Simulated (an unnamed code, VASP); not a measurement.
**Hf4Si3O16: VASP beside the unnamed code**

```
Hf Si O
1.0
     6.64534    0.00000    0.00000
     0.00000    6.64534    0.00000
     0.00000    0.00000    6.01432
Hf Si O
4 3 16
Direct
  0.00063 0.00025 0.99996
  0.50057 0.50025 0.50001
  0.00056 0.50024 0.24977
  0.50061 0.00025 0.75014
  0.00058 0.50022 0.75354
  0.50058 0.00027 0.24637
  0.00062 0.00027 0.49997
  0.00064 0.81198 0.32798
  0.50065 0.31135 0.81268
  0.18524 0.50027 0.57786
  0.69061 0.00025 0.07605
  0.31060 0.00026 0.07599
  0.81599 0.50021 0.57777
  0.00063 0.18853 0.32797
  0.50069 0.68917 0.81256
  0.31169 0.50020 0.18733
  0.81233 0.00023 0.67194
  0.00055 0.69022 0.92390
  0.50062 0.18489 0.42211
  0.00054 0.31023 0.92390
  0.50050 0.81564 0.42210
  0.18887 0.00027 0.67198
  0.68944 0.50028 0.18736
```

Alike in both runs: functional PBE; k mesh 1 × 1 × 1; occupations fermi-dirac, width 0.01 eV; no spin polarisation.

The unnamed code relaxed the structure, and its values are those at the end. VASP's run is a single point on that final structure, the one shown.

|  | VASP | unnamed code |
| --- | --- | --- |
| version | VASP 6.6.1 | unnamed code |
| potentials or method | VASP PAW PBE potentials, release 64 (Hf_pv, Si, O), cutoff 520 eV | plane-wave PAW DFT |
| valence electrons in the cell | 148 | 212 |

|  | VASP | unnamed code | unnamed code less VASP |
| --- | --- | --- | --- |
| rms of the force components (eV/Å) | 0.078 | 0.006 | -0.0724 |

VASP's potentials hold 148 valence electrons a cell and the unnamed code's 212, so a difference there can come from the potentials and not from the codes.

Spin-orbit coupling is off throughout.

Time and hardware:

|  | VASP | unnamed code |
| --- | --- | --- |
| wall time | not given | 18 s |
| run on | 1 core | 2 threads |
| processor | AMD EPYC 7R43 (Zen 3) | AMD EPYC 7R13 (Zen 3) |
| GPUs | none | 1 NVIDIA H100 GPU |
| launch command | `mpirun -np 1 vasp_gam > vasp.out` | not recorded |

Each time is that of a single run on a shared host, so it is rough. The unnamed code's time covers its whole relaxation, of 6 steps. The unnamed code was a development build. These times show the scale of the cost.
